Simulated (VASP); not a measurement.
Input of a VASP 6.6.1 run:

File INCAR:

```
SYSTEM = PIr2
  PREC = Accurate
  ENCUT = 500
  EDIFF = 1E-6
  ISMEAR = 0
  SIGMA = 0.05
  LREAL = .FALSE.
  LASPH = .TRUE.
  NELM = 120
  ALGO = Normal
  ISIF = 2
  LWAVE = .FALSE.
  LCHARG = .FALSE.
  NBANDS = 18
  GGA_COMPAT = .FALSE.
```

Contents of KPOINTS:

```
Automatic mesh
0
G
  12 12 12
  0 0 0
```

POSCAR

```
PIr2
1.0
    0.0000000000      2.7279570137      2.7279570137
    2.7279570137      0.0000000000      2.7279570137
    2.7279570137      2.7279570137      0.0000000000
Ir P
2 1
Direct
    0.2500000000      0.2500000000      0.2500000000
    0.7500000000      0.7500000000      0.7500000000
    0.0000000000      0.0000000000      0.0000000000
```

Potentials or basis: VASP PAW LDA potentials, release 64 (Ir, P).

Command:

```bash
$ cat potpaw_LDA.64/Ir/POTCAR potpaw_LDA.64/P/POTCAR > POTCAR
$ mpirun -np 1 vasp_std > vasp.out
```

Estimate the band gap on the k mesh.

zero (an odd number of electrons rules out a gap without spin polarisation).

Estimate the pressure.

11.5 GPa.

Caveat: the cell stands under pressure; spin-orbit coupling is left out, which moves the levels of the heavy elements.

Cost: the LDA single point behind this (3 atoms in its input) took 37 s of wall time on one MPI rank of Intel Xeon 8481C. The host was shared with other jobs, which can slow a run.
